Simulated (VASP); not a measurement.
# NaAl2O3 (P4mm) in VASP: a series of runs

Aim: see how the results for NaAl2O3 move with the level of theory and the settings. Levels: PBE, r2SCAN. Tasks: single point, relaxation of cell and atoms.

All numbers are computed with VASP 6.6.1; they aren't measurements. Logs are shortened: lines on timing, memory, paths and dates and some standing lists are left out, and cuts for length are marked.

## 1. The cell of the first run

Symmetry: P4mm, No. 99, tetragonal system. The conventional cell has a = 3.519 Å, b = 3.519 Å, c = 6.579 Å, α = 90.00°, β = 90.00°, γ = 90.00°. Na (site symmetry 4mm) has 8 O at 2.52 to 3.37 Å and 6 Al at 2.97 to 3.61 Å and 4 Na at 3.52 Å within 3.7 Å. Al (site symmetry 4mm) has 4 O at 1.90 Å within 2.5 Å. Within 2.2 Å of Al (site symmetry 4mm) lie 5 O at 1.68 to 1.93 Å. Within 2.2 Å of O (site symmetry 4mm) lie 1 Al at 1.68 Å. Within 2.5 Å of O (site symmetry 2mm) lie 4 Al at 1.90 to 1.93 Å and 4 O at 2.49 Å.

The cell was generated, and may not be a known phase.

## 2. Single point, PBE

Contents of INCAR:

```
SYSTEM = NaAl2O3
PREC = Accurate ; ENCUT = 600
EDIFF = 1E-6 ; ISMEAR = 0
SIGMA = 0.1 ; LREAL = .False.
LASPH = .True. ; NELM = 120
ALGO = Normal ; ISIF = 2
LWAVE = .False. ; LCHARG = .True.
GGA = PE ; LELF = .True.
LVHAR = .True. ; NBANDS = 24
GGA_COMPAT = .False.
```

Contents of KPOINTS:

```
regular mesh
0
Gamma
  6 6 4
  0 0 0
```

Contents of POSCAR:

```
NaAl2O3
1.0
    3.5189924053      0.0000000000      0.0000000000
    0.0000000000      3.5189924053      0.0000000000
    0.0000000000      0.0000000000      6.5786633625
Na Al O
1 2 3
Direct
    0.5000000000      0.5000000000      0.5160860090
    0.5000000000      0.5000000000      0.0644771588
    0.0000000000      0.0000000000      0.8316795908
    0.0000000000      0.0000000000      0.5765925441
    0.0000000000      0.5000000000      0.9534932537
    0.5000000000      0.0000000000      0.9534932537
```

Potentials or basis: VASP PAW PBE potentials, release 64 (Na_pv, Al, O).

Run with:

```bash
$ cat potpaw_PBE.64/Na_pv/POTCAR potpaw_PBE.64/Al/POTCAR potpaw_PBE.64/O/POTCAR > POTCAR
$ mpirun -np 1 vasp_std > vasp.out
```

OUTCAR:

```text
SYSTEM = NaAl2O3
   PREC = Accurate
   ENCUT = 600
   EDIFF = 1E-6
   ISMEAR = 0
   LREAL = .False.
   LASPH = .True.
   NELM = 120
   ISIF = 2
   GGA = PE

 ion  position               nearest neighbor table
   1  0.500  0.500  0.516-   2 2.97
   2  0.500  0.500  0.064-   5 1.90   6 1.90   6 1.90   5 1.90   3 2.92   3 2.92   3 2.92   3 2.92
                             1 2.97
   3  0.000  0.000  0.832-   4 1.68   5 1.93   6 1.93   5 1.93   6 1.93   2 2.92   2 2.92   2 2.92
                             2 2.92
   4  0.000  0.000  0.577-   3 1.68
   5  0.000  0.500  0.953-   2 1.90   2 1.90   3 1.93   3 1.93
   6  0.500  0.000  0.953-   2 1.90   2 1.90   3 1.93   3 1.93

  LATTYP: Found a simple tetragonal cell.
 ALAT       =     3.5189924053
 C/A-ratio  =     1.8694735893

  Lattice vectors:

 A1 = (   3.5189924053,   0.0000000000,   0.0000000000)
 A2 = (   0.0000000000,   3.5189924053,   0.0000000000)
 A3 = (   0.0000000000,   0.0000000000,   6.5786633625)

Analysis of symmetry for initial positions (statically):
=====================================================================
 Subroutine PRICEL returns:
 Original cell was already a primitive cell.

 Routine SETGRP: Setting up the symmetry group for a
 simple tetragonal supercell.

 Subroutine GETGRP returns: Found  8 space group operations
 (whereof  8 operations were pure point group operations)
 out of a pool of 16 trial point group operations.

The static configuration has the point symmetry C_4v.

Analysis of symmetry for dynamics (positions and initial velocities):
=====================================================================
 Subroutine PRICEL returns:
 Original cell was already a primitive cell.

 Routine SETGRP: Setting up the symmetry group for a
 simple tetragonal supercell.

 Subroutine GETGRP returns: Found  8 space group operations
 (whereof  8 operations were pure point group operations)
 out of a pool of 16 trial point group operations.

The dynamic configuration has the point symmetry C_4v.

 Subroutine INISYM returns: Found  8 space group operations
 (whereof  8 operations are pure point group operations),
 and found     1 'primitive' translations

----------------------------------------------------------------------------------------

                                     Primitive cell

  volume of cell :      81.4656

  direct lattice vectors                    reciprocal lattice vectors
     3.518992405  0.000000000  0.000000000     0.284172253  0.000000000  0.000000000
     0.000000000  3.518992405  0.000000000     0.000000000  0.284172253  0.000000000
     0.000000000  0.000000000  6.578663363     0.000000000  0.000000000  0.152006562

  length of vectors
     3.518992405  3.518992405  6.578663363     0.284172253  0.284172253  0.152006562

  position of ions in fractional coordinates (direct lattice)
     0.500000000  0.500000000  0.516086009
     0.500000000  0.500000000  0.064477159
     0.000000000  0.000000000  0.831679591
     0.000000000  0.000000000  0.576592544
     0.000000000  0.500000000  0.953493254
     0.500000000  0.000000000  0.953493254

  ion indices of the primitive-cell ions
   primitive index   ion index
                 1           1
                 2           2
                 3           3
                 4           4
                 5           5
                 6           6

----------------------------------------------------------------------------------------

 KPOINTS: regular mesh

Automatic generation of k-mesh.
 Grid dimensions read from file:
 generate k-points for:    6    6    4

 Generating k-lattice:

  Cartesian coordinates                     Fractional coordinates (reciprocal lattice)
     0.047362042  0.000000000  0.000000000     0.166666667  0.000000000  0.000000000
     0.000000000  0.047362042  0.000000000     0.000000000  0.166666667  0.000000000
     0.000000000  0.000000000  0.038001640     0.000000000  0.000000000  0.250000000

  Length of vectors
     0.047362042  0.047362042  0.038001640

  Shift w.r.t. Gamma in fractional coordinates (k-lattice)
     0.000000000  0.000000000  0.000000000

 Subroutine IBZKPT returns following result:
 ===========================================

 Found     30 irreducible k-points:

 Following reciprocal coordinates:
            Coordinates               Weight
  0.000000  0.000000  0.000000      1.000000
  0.166667  0.000000  0.000000      4.000000
  0.333333  0.000000  0.000000      4.000000
  0.500000  0.000000  0.000000      2.000000
  0.166667  0.166667  0.000000      4.000000
  0.333333  0.166667  0.000000      8.000000
[... 16 lines left out ...]
  0.333333  0.000000  0.500000      4.000000
  0.500000  0.000000  0.500000      2.000000
 [... further k-points ...]
   k-points           NKPTS =     30   k-points in BZ     NKDIM =     30   number of bands    NBANDS=     24
   number of dos      NEDOS =    301   number of ions     NIONS =      6
   total plane-waves  NPLWV =  42336
   dimension x,y,z NGX =    28 NGY =   28 NGZ =   54
   dimension x,y,z NGXF=    56 NGYF=   56 NGZF=  108
   ions per type =               1   2   3
   NGX,Y,Z   is equivalent  to a cutoff of  13.23, 13.23, 13.65 a.u.
   NGXF,Y,Z  is equivalent  to a cutoff of  26.46, 26.46, 27.29 a.u.
 SYSTEM =  NaAl2O3
   PREC   = accura    normal or accurate (medium, high low for compatibility)
   ISTART =      0    job   : 0-new  1-cont  2-samecut
   ICHARG =      2    charge: 1-file 2-atom 10-const
   ISPIN  =      1    spin polarized calculation?
   LNONCOLLINEAR =      F non collinear calculations
   LSORBIT =      F    spin-orbit coupling
   LASPH  =      T    aspherical Exc in radial PAW
   ENCUT  =  600.0 eV  44.10 Ry    6.64 a.u.   7.03  7.03 13.14*2*pi/ulx,y,z
   NELM   =    120;   NELMIN=  2; NELMDL= -5     # of ELM steps
   EDIFF  = 0.1E-05   stopping-criterion for ELM
   LREAL  =      F    real-space projection
   EDIFFG = 0.1E-04   stopping-criterion for IOM
   NSW    =      0    number of steps for IOM
   IBRION =     -1    ionic relax: 0-MD 1-quasi-New 2-CG
   NFREE  =      0    steps in history (QN), initial steepest desc. (CG)
   ISIF   =      2    stress and relaxation
   ISYM   =      2    0-nonsym 1-usesym 2-fastsym
   POTIM  = 0.5000    time-step for ionic-motion
   TEBEG  =    0.0;   TEEND  =   0.0 temperature during run
   PSTRESS=    0.0 pullay stress
   NELECT =      31.0000    total number of electrons
   NUPDOWN=      -1.0000    fix difference up-down
   EMIN   =  10.00;   EMAX   =-10.00  energy-range for DOS
   EFERMI =   0.00;   METHOD = LEGACY
   ISMEAR =     0;   SIGMA  =   0.10  broadening in eV -4-tet -1-fermi 0-gaus
   EFERMI_NEDOS =   21; number of points for ismear=-14 and -15
   IALGO  =     38    algorithm
   IMIX   =      4    mixing-type and parameters
     AMIX     =   0.40;   BMIX     =  1.00
     AMIX_MAG =   1.60;   BMIX_MAG =  1.00
  volume/ion in A,a.u.               =      13.58        91.63
  Fermi-wavevector in a.u.,A,eV,Ry     =   1.186326  2.241831 19.148415  1.407369
  Thomas-Fermi vector in A             =   2.322501
   LORBIT       =      0    0 simple, 1 ext, 2 COOP (PROOUT), +10 PAW based schemes
   GGA     = PE    functional components
   LHFCALC =     F    Hartree Fock is set to
   AEXX    =    0.0000 exact exchange contribution
   IVDW    =     0    specifies the selected vdW correction
   LEPSILON=     F    determine dielectric tensor
   LRPA    =     F    only Hartree local field effects (RPA)
 non-spin polarized calculation
 Gauss-broadening in eV      SIGMA  =   0.10
  energy-cutoff  :      600.00
  volume of cell :       81.47
 maximum number of plane-waves:      2750
   NGX = 15   NGY = 15   NGZ = 27

 number of electron      30.9999990 magnetization

 Free energy of the ion-electron system (eV)
  ---------------------------------------------------
  ext. energy  EPLUGINS =         0.00000000
  ---------------------------------------------------
  free energy    TOTEN  =       -36.09235480 eV

  energy without entropy =      -36.07885531  energy(sigma->0) =      -36.08560506

 E-fermi :   4.2297     XC(G=0):  -9.2342

 val. band max:        4.2083368706   @ k =   0.3333   0.1667   0.0000
 cond. band min:       4.3063794654   @ k =   0.5000   0.0000   0.5000
 fundamental gap:      0.0980425948
 Fermi energy:         4.2296682884

 k-point     1 :       0.0000    0.0000    0.0000
  band No.  band energies     occupation
      1     -18.7321      2.00000
      2     -18.5246      2.00000
      3     -18.5246      2.00000
      4     -18.0265      2.00000
      5     -15.3265      2.00000
      6     -12.7000      2.00000
[... 16 lines left out ...]
     23      13.4910      0.00000
     24      14.6067      0.00000

 k-point     2 :       0.1667    0.0000    0.0000
  band No.  band energies     occupation
      1     -18.7299      2.00000
      2     -18.5387      2.00000
      3     -18.5233      2.00000
      4     -17.8631      2.00000
      5     -15.5228      2.00000
      6     -12.6642      2.00000
[... 16 lines left out ...]
     23      13.6149      0.00000
     24      14.5793      0.00000

 k-point     3 :       0.3333    0.0000    0.0000
  band No.  band energies     occupation
      1     -18.7258      2.00000
      2     -18.5662      2.00000
      3     -18.5207      2.00000
      4     -17.4040      2.00000
      5     -16.0509      2.00000
      6     -12.5910      2.00000
[... 16 lines left out ...]
     23      13.7204      0.00000
     24      14.6884      0.00000
[... 514 lines left out ...]
 k-point    23 :       0.3333    0.0000    0.5000
  band No.  band energies     occupation
      1     -18.7268      2.00000
      2     -18.5661      2.00000
      3     -18.5207      2.00000
      4     -17.4025      2.00000
      5     -16.0508      2.00000
      6     -12.5933      2.00000
[... 16 lines left out ...]
     23      13.1867      0.00000
     24      14.2434      0.00000

 k-point    24 :       0.5000    0.0000    0.5000
  band No.  band energies     occupation
      1     -18.7244      2.00000
      2     -18.5797      2.00000
      3     -18.5194      2.00000
      4     -16.7491      2.00000
      5     -16.7407      2.00000
      6     -12.5551      2.00000
[... 16 lines left out ...]
     23      13.4028      0.00000
     24      14.1720      0.00000

 [... further k-points ...]
[... 5 lines left out ...]
  --------------------------------------------------------------------------------------
  -------------------------------------------------------------------------------------
  Total       -0.0764233     -0.0764233      3.8457261      0.0000000      0.0000000      0.0000000
  in kB       -1.5030110     -1.5030110     75.6335713      0.0000000      0.0000000      0.0000000
  external PRESSURE =      24.2091831 kB  Pullay stress =       0.0000000 kB

 VOLUME and BASIS-vectors are now :
 -----------------------------------------------------------------------------
  energy-cutoff  :      600.00
  volume of cell :       81.47
      direct lattice vectors                 reciprocal lattice vectors
     3.518992405  0.000000000  0.000000000     0.284172253  0.000000000  0.000000000
     0.000000000  3.518992405  0.000000000     0.000000000  0.284172253  0.000000000
     0.000000000  0.000000000  6.578663363     0.000000000  0.000000000  0.152006562

 POSITION                                       TOTAL-FORCE (eV/Angst)
 -----------------------------------------------------------------------------------
      1.75950      1.75950      3.39516        -0.000000     -0.000000     -0.030864
      1.75950      1.75950      0.42417         0.000000      0.000000     -0.018371
      0.00000      0.00000      5.47134         0.000000      0.000000      0.301621
      0.00000      0.00000      3.79321         0.000000      0.000000     -0.092742
      0.00000      1.75950      6.27271         0.000000      0.000000     -0.079822
      1.75950      0.00000      6.27271         0.000000      0.000000     -0.079822
 -----------------------------------------------------------------------------------
    total drift:                                0.000000     -0.000000      0.000558

  FREE ENERGIE OF THE ION-ELECTRON SYSTEM (eV)
  ---------------------------------------------------
  free  energy   TOTEN  =       -36.0923548014 eV

  energy  without entropy=      -36.0788553110  energy(sigma->0) =      -36.08560506
```

Wall time 51 s (1 thread of Intel Xeon (Emerald Rapids), shared host); peak memory 0.23 GiB.

Results:

| Item | Value |
| --- | --- |
| Free energy | -36.0924 eV |
| Pressure | 2.4 GPa |
| Largest force | 0.302 eV/Å |
| Band gap on the k mesh | zero (an odd number of electrons rules out a gap without spin polarisation) |

Forces in eV/Å, atoms in the order of the input:
```
Na   0.000  0.000 -0.031
Al   0.000  0.000 -0.018
Al   0.000  0.000  0.302
O    0.000  0.000 -0.093
O    0.000  0.000 -0.080
O    0.000  0.000 -0.080
```

Stress tensor (GPa, compression positive):
```
-0.15  0.00  0.00
 0.00 -0.15  0.00
 0.00  0.00  7.56
```

Caveat: the stress differs along the axes, from -0 to 8 GPa; an odd number of electrons without spin polarisation forces a metal; a magnetic or distorted state may lie lower.

## 3. Relaxation of cell and atoms, PBE

This run uses another cell than the first one, of 15.39 Å³/atom.

Contents of INCAR:

```
PREC     = Accurate       # precision mode
ENCUT    = 600            # plane-wave cutoff, eV
EDIFF    = 1E-7           # SCF threshold, eV
ISMEAR   = 0              # smearing method
SIGMA    = 0.1            # smearing width, eV
LREAL    = False          # projectors in reciprocal space
LASPH    = True           # aspherical terms in the spheres
NELM     = 120            # most SCF steps
ALGO     = Normal         # electronic algorithm
ISIF     = 3              # what is computed and relaxed
LWAVE    = False          # write WAVECAR
LCHARG   = False          # write CHGCAR
GGA      = PE             # functional
IBRION   = 2              # ionic algorithm
NSW      = 100            # ionic steps
EDIFFG   = -0.01          # ionic threshold
GGA_COMPAT= False        
NELMIN   = 4
```

Contents of KPOINTS:

```
regular mesh
0
Gamma
  10 10 4
```

Contents of POSCAR:

```
NaAl2O3
1.0
    3.4885172147      0.0000000000      0.0000000000
    0.0000000000      3.4885172147      0.0000000000
    0.0000000000      0.0000000000      7.5896927902
Na Al O
1 2 3
Direct
    0.5000000000      0.5000000000      0.5232766025
    0.5000000000      0.5000000000      0.0420330290
    0.0000000000      0.0000000000      0.8324368431
    0.0000000000      0.0000000000      0.6104118151
    0.0000000000      0.5000000000      0.9438317602
    0.5000000000      0.0000000000      0.9438317602
```

Potentials or basis: VASP PAW PBE potentials, release 64 (Na_pv, Al, O).

Run with:

```bash
$ cat potpaw_PBE.64/Na_pv/POTCAR potpaw_PBE.64/Al/POTCAR potpaw_PBE.64/O/POTCAR > POTCAR
$ mpirun -np 1 vasp_std > vasp.out
```

It took 23 min on 1 thread of Oxide Virtual Turin-like, shared host; peak memory 0.27 GiB.

It converged, with:

```yaml
Free_energy: -36.3732 eV
Relaxed_volume: 15.45 Å³/atom
Relaxed_cell: a = 3.484 Å, b = 3.484 Å, c = 7.640 Å, α = 90.00°, β = 90.00°, γ = 90.00°
Space_group_after_relaxing_to_0.1_Å: P4mm (No. 99)
Energy_gained_by_relaxing: 0.1 meV/atom
Ionic_steps: 19
Pressure_after_relaxing: 0.0 GPa
Largest_force_after_relaxing: 0.007 eV/Å
Band_gap_on_the_k_mesh: zero (an odd number of electrons rules out a gap without spin polarisation)
```

Forces on the atoms (eV/Å):
```
Na   0.000  0.000  0.003
Al   0.000  0.000  0.007
Al   0.000  0.000 -0.003
O    0.000  0.000 -0.003
O    0.000  0.000 -0.002
O    0.000  0.000 -0.002
```

The path:
```tsv
step	energy change (eV)	largest force (eV/Å)	pressure (GPa)	volume (Å³)
1	0.0000	0.0890	-0.06	92.36
2	0.0006	0.2666	-0.09	92.29
3	-0.0003	0.0408	-0.07	92.34
4	-0.0004	0.0134	0.04	92.25
5	-0.0004	0.0091	0.09	92.22
6	-0.0004	0.0144	0.03	92.29
7	-0.0004	0.0278	-0.01	92.34
8	-0.0005	0.0209	0.01	92.31
9	-0.0005	0.0192	0.01	92.35
10	-0.0006	0.0267	-0.01	92.48
11	-0.0006	0.0593	-0.02	92.72
12	-0.0006	0.0451	-0.02	92.61
13	-0.0006	0.0391	-0.02	92.63
14	-0.0006	0.0226	-0.03	92.66
15	-0.0007	0.0140	-0.04	92.73
16	-0.0007	0.0132	-0.03	92.73
17	-0.0007	0.0108	-0.01	92.72
18	-0.0007	0.0115	0.03	92.71
19	-0.0007	0.0074	0.02	92.72
```

Final structure:
```yaml
crystal:
  lattice:
    - [3.48383, 0.00000, 0.00000]
    - [0.00000, 3.48383, 0.00000]
    - [0.00000, 0.00000, 7.63971]
  atoms:
    - { symbol: Na, position: [0.50000, 0.50000, 0.52486] }
    - { symbol: Al, position: [0.50000, 0.50000, 0.04101] }
    - { symbol: Al, position: [0.00000, 0.00000, 0.83238] }
    - { symbol: O, position: [0.00000, 0.00000, 0.61139] }
    - { symbol: O, position: [0.00000, 0.50000, 0.94309] }
    - { symbol: O, position: [0.50000, 0.00000, 0.94309] }
```

Levels at points of the mesh, in eV from the Fermi level:
```
           k point  band 12  band 13  band 14  band 15  band 16  band 17  band 18  band 19
(0.00, 0.00, 0.00)    -4.14    -3.02    -1.60    -1.33    -1.33     3.23     3.92     4.34
(0.50, 0.00, 0.00)    -6.26    -2.68    -2.61    -1.24     0.26     2.64     5.19     6.27
(0.50, 0.50, 0.00)    -3.40    -2.73    -2.19    -2.19     0.68     4.65     4.65     4.98
(0.00, 0.00, 0.50)    -4.14    -3.33    -1.33    -1.33    -0.99     2.09     4.08     5.98
(0.50, 0.00, 0.50)    -6.24    -2.72    -2.53    -1.24     0.14     2.82     5.23     5.72
(0.50, 0.50, 0.50)    -3.40    -2.71    -2.17    -2.17     0.64     4.44     4.44     4.90
```

Caveat: an odd number of electrons without spin polarisation forces a metal; a magnetic or distorted state may lie lower.

(Part 1 of 2 ends here.)

The gap in the log of VASP goes by the Fermi energy; the results here count the filled bands.